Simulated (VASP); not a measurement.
CaGe2N3, 6 atoms in the cell. The structure is trigonal, space group P-3m1 (No. 164). Conventional cell: a = 3.793 Å, b = 3.793 Å, c = 7.975 Å, α = 90.00°, β = 90.00°, γ = 120.00°. Within 4.1 Å of Ca (site symmetry -3m) lie 6 Ge at 3.12 Å and 6 Ca at 3.79 Å. Ge (site symmetry 3m) has 3 N at 2.08 Å within 2.8 Å. N (site symmetry 2/m) has 4 N at 1.90 Å and 2 Ge at 2.08 Å within 2.5 Å. The cell was generated, and may not be a known phase.

| Quantity | Value |
| --- | --- |
| Program | VASP 6.6.1 |
| Task | single point |
| Functional | PBE |
| Potentials or basis | VASP PAW PBE potentials, release 64 (Ca_sv, Ge_d, N) |
| Cutoff | 600 eV |
| k mesh | 5 × 5 × 2 |
| Occupations | gaussian, width 0.2 eV |
| Spin | no spin polarisation |
| Dipole correction | no |
| Further INCAR settings | ALGO = Normal; EDIFF = 1e-06; NBANDS = 36 |

Potentials or basis: VASP PAW PBE potentials, release 64 (Ca_sv, Ge_d, N).

Launch:

```bash
$ cat potpaw_PBE.64/Ca_sv/POTCAR potpaw_PBE.64/Ge_d/POTCAR potpaw_PBE.64/N/POTCAR > POTCAR
$ mpirun -np 1 vasp_std > vasp.out
```

Hardware: 1 thread of Intel Xeon 8481C, on a shared host.

Q: Estimate the wall time of this run.

A: Run time: 2.4 min on 1 thread of Intel Xeon 8481C, with other jobs on the host, peak memory 0.24 GiB. Counts: scf iterations 15, k points 10.
